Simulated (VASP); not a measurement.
# CdS (F-43m) in VASP: notebook

Runs on CdS. Level: PBE. Tasks: vibrations by perturbation theory, elastic constants.

Everything below comes from runs of VASP 6.6.1. Logs are shortened: lines on timing, memory, paths and dates and some standing lists are left out, and cuts for length are marked.

## Step 1: The cell of the first run

The structure is cubic, space group F-43m (No. 216). Conventional cell: a = 5.926 Å, b = 5.926 Å, c = 5.926 Å, α = 90.00°, β = 90.00°, γ = 90.00°. Within 3.4 Å of Cd (site symmetry -43m) lie 4 S at 2.57 Å. Within 3.4 Å of S (site symmetry -43m) lie 4 Cd at 2.57 Å.

## Step 2: Vibrations by perturbation theory, PBE

The input, INCAR:

```
SYSTEM = CdS
  ALGO = Normal
  EDIFF = 1E-8
  ENCUT = 520
  GGA = PE
  IBRION = 8
  ISIF = 2
  ISMEAR = 0
  LASPH = .True.
  LCHARG = .False.
  LEPSILON = .True.
  LREAL = .False.
  LWAVE = .False.
  NELM = 80
  NSW = 1
  PREC = Accurate
  SIGMA = 0.01
```

The input, KPOINTS:

```
k-points
0
Gamma
  8 8 8
  0 0 0
```

The input, POSCAR:

```
CdS
1.0
    0.0000000000      2.9632110618      2.9632110618
    2.9632110618      0.0000000000      2.9632110618
    2.9632110618      2.9632110618      0.0000000000
Cd S
1 1
Direct
    0.0000000000      0.0000000000      0.0000000000
    0.2500000000      0.2500000000      0.2500000000
```

Potentials or basis: VASP PAW PBE potentials, release 64 (Cd, S).

Command:

```
$ cat potpaw_PBE.64/Cd/POTCAR potpaw_PBE.64/S/POTCAR > POTCAR
$ mpirun -np 1 vasp_std > vasp.out
```

OUTCAR:

```text
SYSTEM = CdS
   EDIFF = 1E-8
   ENCUT = 520
   GGA = PE
   IBRION = 8
   ISIF = 2
   ISMEAR = 0
   LASPH = .True.
   LEPSILON = .True.
   LREAL = .False.
   NELM = 80
   NSW = 1
   PREC = Accurate

 ion  position               nearest neighbor table
   1  0.000  0.000  0.000-   2 2.57   2 2.57   2 2.57   2 2.57
   2  0.250  0.250  0.250-   1 2.57   1 2.57   1 2.57   1 2.57

  LATTYP: Found a face centered cubic cell.
 ALAT       =     5.9264221236

  Lattice vectors:

 A1 = (   0.0000000000,   2.9632110618,   2.9632110618)
 A2 = (   2.9632110618,   0.0000000000,   2.9632110618)
 A3 = (   2.9632110618,   2.9632110618,   0.0000000000)

Analysis of symmetry for initial positions (statically):
=====================================================================
 Subroutine PRICEL returns:
 Original cell was already a primitive cell.

 Routine SETGRP: Setting up the symmetry group for a
 face centered cubic supercell.

 Subroutine GETGRP returns: Found 24 space group operations
 (whereof 24 operations were pure point group operations)
 out of a pool of 48 trial point group operations.

The static configuration has the point symmetry T_d .

Analysis of symmetry for dynamics (positions and initial velocities):
=====================================================================
 Subroutine PRICEL returns:
 Original cell was already a primitive cell.

 Routine SETGRP: Setting up the symmetry group for a
 face centered cubic supercell.

 Subroutine GETGRP returns: Found 24 space group operations
 (whereof 24 operations were pure point group operations)
 out of a pool of 48 trial point group operations.

The dynamic configuration has the point symmetry T_d .

 Subroutine INISYM returns: Found 24 space group operations
 (whereof 24 operations are pure point group operations),
 and found     1 'primitive' translations

----------------------------------------------------------------------------------------

                                     Primitive cell

  volume of cell :      52.0377

  direct lattice vectors                    reciprocal lattice vectors
     0.000000000  2.963211062  2.963211062    -0.168735871  0.168735871  0.168735871
     2.963211062  0.000000000  2.963211062     0.168735871 -0.168735871  0.168735871
     2.963211062  2.963211062  0.000000000     0.168735871  0.168735871 -0.168735871

  length of vectors
     4.190613272  4.190613272  4.190613272     0.292259102  0.292259102  0.292259102

  position of ions in fractional coordinates (direct lattice)
     0.000000000  0.000000000  0.000000000
     0.250000000  0.250000000  0.250000000

  ion indices of the primitive-cell ions
   primitive index   ion index
                 1           1
                 2           2

----------------------------------------------------------------------------------------

 KPOINTS: k-points

Automatic generation of k-mesh.
 Grid dimensions read from file:
 generate k-points for:    8    8    8

 Generating k-lattice:

  Cartesian coordinates                     Fractional coordinates (reciprocal lattice)
    -0.021091984  0.021091984  0.021091984     0.125000000  0.000000000  0.000000000
     0.021091984 -0.021091984  0.021091984     0.000000000  0.125000000  0.000000000
     0.021091984  0.021091984 -0.021091984     0.000000000  0.000000000  0.125000000

  Length of vectors
     0.036532388  0.036532388  0.036532388

  Shift w.r.t. Gamma in fractional coordinates (k-lattice)
     0.000000000  0.000000000  0.000000000

 Subroutine IBZKPT returns following result:
 ===========================================

[... 491 lines left out ...]
 -----------------------------------------------------------------------------
  energy-cutoff  :      520.00
  volume of cell :       52.04
      direct lattice vectors                 reciprocal lattice vectors
     0.000000000  2.963211062  2.963211062    -0.168735871  0.168735871  0.168735871
     2.963211062  0.000000000  2.963211062     0.168735871 -0.168735871  0.168735871
     2.963211062  2.963211062  0.000000000     0.168735871  0.168735871 -0.168735871

 POSITION                                       TOTAL-FORCE (eV/Angst)
 -----------------------------------------------------------------------------------
      0.00000      0.00000      0.00000         0.000000      0.000000      0.000000
      1.48161      1.48161      1.48161        -0.000000     -0.000000     -0.000000
 -----------------------------------------------------------------------------------
    total drift:                               -0.000000     -0.000000     -0.000000

  FREE ENERGIE OF THE ION-ELECTRON SYSTEM (eV)
  ---------------------------------------------------
  free  energy   TOTEN  =        -6.1471719603 eV

  energy  without entropy=       -6.1471719603  energy(sigma->0) =       -6.14717196

 HEAD OF MICROSCOPIC STATIC DIELECTRIC TENSOR (INDEPENDENT PARTICLE, excluding Hartree and local field effects)
 ------------------------------------------------------
           7.014239     0.000000     0.000000
           0.000000     7.014239     0.000000
           0.000000    -0.000000     7.014239
 ------------------------------------------------------

 Free energy of the ion-electron system (eV)
  ---------------------------------------------------
  ---------------------------------------------------
  free energy    TOTEN  =        -0.88416819 eV

  energy without entropy =       -0.88416819

------------------------ aborting loop because EDIFF is reached ----------------------------------------

--------------------------------------- Ionic step        2  -------------------------------------------

------------------------ aborting loop because EDIFF is reached ----------------------------------------

--------------------------------------- Ionic step        3  -------------------------------------------

------------------------ aborting loop because EDIFF is reached ----------------------------------------

 PIEZOELECTRIC TENSOR FIELD DIRECTION 3  (e Angst)
 -----------------------------------------------------------------------------
    -0.00082 -2.11281  0.00000           ( -0.00000  0.02969  0.00000)
    -2.11281 -0.00082  0.00000           (  0.02969 -0.00000  0.00000)
     0.00000  0.00000 -0.00035           (  0.00000  0.00000 -0.00000)

 PIEZOELECTRIC TENSOR FIELD DIRECTION 3  (C/m^2)
 -----------------------------------------------------------------------------
    -0.00025 -0.65051  0.00000
    -0.65051 -0.00025  0.00000
     0.00000  0.00000 -0.00011

--------------------------------------- Ionic step        4  -------------------------------------------

------------------------ aborting loop because EDIFF is reached ----------------------------------------

[... ionic steps 5 to 6 ...]

--------------------------------------- Ionic step        7  -------------------------------------------

 Free energy of the ion-electron system (eV)
  ---------------------------------------------------
  ---------------------------------------------------
  free energy    TOTEN  =        -0.10792625 eV

  energy without entropy =       -0.10792625

------------------------ aborting loop because EDIFF is reached ----------------------------------------

 INTERNAL STRAIN TENSOR  FOR ION    2  DIRECTION 1   (eV/Angst):
 -----------------------------------------------------------------------------
     0.01101  0.00000  0.00000
     0.00000 -0.00242 -5.35617
     0.00000 -5.35617 -0.00242

 MACROSCOPIC STATIC DIELECTRIC TENSOR (including local field effects in DFT)
 ------------------------------------------------------
           6.695319     0.000000     0.000000
          -0.000000     6.695319     0.000000
          -0.000000    -0.000000     6.695319
 ------------------------------------------------------

 PIEZOELECTRIC TENSOR (including local field effects)  for field in x, y, z        (e  Angst)
          XX          YY          ZZ          XY          YZ          ZX
  --------------------------------------------------------------------------------
  x     0.00000    -0.00000    -0.00000     0.00000    -2.12658     0.00000
  y     0.00000     0.00000    -0.00000     0.00000    -0.00000    -2.12658
  z     0.00000    -0.00000    -0.00000    -2.12658     0.00000     0.00000

 PIEZOELECTRIC TENSOR (including local field effects)  for field in x, y, z        (C/m^2)
          XX          YY          ZZ          XY          YZ          ZX
  --------------------------------------------------------------------------------
  x     0.00000    -0.00000    -0.00000     0.00000    -0.65475     0.00000
  y     0.00000     0.00000    -0.00000     0.00000    -0.00000    -0.65475
  z     0.00000    -0.00000    -0.00000    -0.65475     0.00000     0.00000

 BORN EFFECTIVE CHARGES (including local field effects) (in |e|, cummulative output)
 ---------------------------------------------------------------------------------
 ion    1
    1     2.26367     0.00000     0.00000
    2    -0.00000     2.26367     0.00000
    3     0.00000     0.00000     2.26367
 ion    2
    1    -2.26367     0.00000     0.00000
    2     0.00000    -2.26367    -0.00000
    3    -0.00000     0.00000    -2.26367

 INTERNAL STRAIN TENSOR FOR ION    2 for displacements in x,y,z  (eV/Angst):
          X           Y           Z          XY          YZ          ZX
  --------------------------------------------------------------------------------
  x     0.00000     0.00000     0.00000     0.00000    -5.35617     0.00000
  y     0.00000    -0.00000     0.00000     0.00000     0.00000    -5.35617
  z     0.00000     0.00000     0.00000    -5.35617     0.00000     0.00000

 SECOND DERIVATIVES (NOT SYMMETRIZED)
 ------------------------------------
               1X          1Y          1Z          2X          2Y          2Z
  1X    -4.414436    0.000000    0.000000    4.414436    0.000000    0.000000
  1Y     0.000000   -4.414436    0.000000    0.000000    4.414436    0.000000
  1Z     0.000000    0.000000   -4.414436    0.000000    0.000000    4.414436
  2X     4.397466    0.000000    0.000000   -4.397466    0.000000    0.000000
  2Y     0.000000    4.397466    0.000000    0.000000   -4.397466    0.000000
  2Z     0.000000    0.000000    4.397466    0.000000    0.000000   -4.397466

 Eigenvectors and eigenvalues of the dynamical matrix
 ----------------------------------------------------

   1 f  =    6.566147 THz    41.256317 2PiTHz  219.023081 cm-1    27.155389 meV
             X         Y         Z           dx          dy          dz
      0.000000  0.000000  0.000000    -0.471817    0.000000    0.000000
      1.481606  1.481606  1.481606     0.881696    0.000000    0.000000
[... 21 lines left out ...]
   6 f/i=    0.005260 THz     0.033052 2PiTHz    0.175469 cm-1     0.021755 meV
             X         Y         Z           dx          dy          dz
      0.000000  0.000000  0.000000    -0.881696    0.000000    0.000000
      1.481606  1.481606  1.481606    -0.471817    0.000000    0.000000

--------------------------------------------------------------------------------------------------------

 MACROSCOPIC STATIC DIELECTRIC TENSOR IONIC CONTRIBUTION
 ------------------------------------------------------
           4.044198     0.000000    -0.000000
           0.000000     4.044198    -0.000000
          -0.000000    -0.000000     4.044198
 ------------------------------------------------------

 ELASTIC MODULI CONTR FROM IONIC RELAXATION (kBar)
 Direction    XX          YY          ZZ          XY          YZ          ZX
 --------------------------------------------------------------------------------
 XX          -0.0000      0.0000      0.0000     -0.0000      0.0000     -0.0000
 YY           0.0000     -0.0000     -0.0000     -0.0000     -0.0000     -0.0000
 ZZ           0.0000     -0.0000     -0.0000      0.0000     -0.0000     -0.0000
 XY          -0.0000     -0.0000      0.0000   -204.1273      0.0000      0.0000
 YZ           0.0000     -0.0000     -0.0000      0.0000   -204.1273     -0.0000
 ZX          -0.0000     -0.0000     -0.0000      0.0000     -0.0000   -204.1273
 --------------------------------------------------------------------------------

 PIEZOELECTRIC TENSOR IONIC CONTR  for field in x, y, z        (C/m^2)
          XX          YY          ZZ          XY          YZ          ZX
  --------------------------------------------------------------------------------
  x    -0.00000     0.00000     0.00000    -0.00000     0.85495     0.00000
  y     0.00000     0.00000     0.00000    -0.00000     0.00000     0.85495
  z     0.00000     0.00000    -0.00000     0.85495    -0.00000    -0.00000
```

It took 3.5 min on 1 thread of Intel Xeon Platinum 8488C (Sapphire Rapids), shared host; peak memory 0.33 GiB.

Results:

| Property | Result |
| --- | --- |
| Electronic dielectric tensor (diagonal) | 6.70 |
| Born charges (mean of the diagonal) | Cd +2.26; S -2.26 e |
| Highest phonon frequency at Γ, LO-TO splitting left out | 219 cm⁻¹ |

Phonon frequencies in cm⁻¹ (negative: imaginary):
| q point | frequencies |
| --- | --- |
| (0.000, 0.000, 0.000) | 0 0 0 219 219 219 |

Electronic dielectric tensor:
```
6.70 0.00 0.00
0.00 6.70 0.00
0.00 0.00 6.70
```

Born effective charge tensors (e):
atom 1, Cd
```
2.26 0.00 0.00
0.00 2.26 0.00
0.00 0.00 2.26
```
atom 2, S
```
-2.26  0.00  0.00
 0.00 -2.26  0.00
 0.00  0.00 -2.26
```

## Step 3: Elastic constants, PBE

The input, INCAR:

```
SYSTEM = CdS
PREC = Accurate ; ENCUT = 600
EDIFF = 1E-8 ; ISMEAR = 0
SIGMA = 0.01 ; LREAL = .FALSE.
LASPH = .TRUE. ; NELM = 100
ALGO = Normal ; ISIF = 3
LWAVE = .FALSE. ; LCHARG = .TRUE.
GGA = PE ; NBANDS = 16
IBRION = 6 ; NFREE = 2
POTIM = 0.015 ; NSW = 1
```

The input, KPOINTS:

```
regular mesh
0
G
  8 8 8
  0 0 0
```

POSCAR is that of step 2.

Potentials or basis: VASP PAW PBE potentials, release 64 (Cd, S).

Command:

```
$ cat potpaw_PBE.64/Cd/POTCAR potpaw_PBE.64/S/POTCAR > POTCAR
$ mpirun -np 1 vasp_std > vasp.out
```

Run time: 12 min. Hardware: 1 thread of Intel Xeon Platinum 8488C (Sapphire Rapids), shared host; peak memory 0.4 GiB.

It converged, with:

| Quantity | Value |
| --- | --- |
| Elastic constants C11, C12, C44 | 67, 48, 26 GPa |
| Voigt bulk modulus | 54 GPa |
| Highest phonon frequency at Γ, LO-TO splitting left out | 219 cm⁻¹ |

Phonon frequencies in cm⁻¹ (negative: imaginary):
```
              q point        frequencies
(0.000, 0.000, 0.000)  0 0 0 219 219 219
```

Elastic tensor in Voigt notation (GPa, in the Cartesian axes of the cell as first typed):
```
67 48 48  0  0  0
48 67 48  0  0  0
48 48 67  0  0  0
 0  0  0 26  0  0
 0  0  0  0 26  0
 0  0  0  0  0 26
```

Clamped-ion elastic tensor (GPa):
```
67 48 48  0  0  0
48 67 48  0  0  0
48 48 67  0  0  0
 0  0  0 46  0  0
 0  0  0  0 46  0
 0  0  0  0  0 46
```
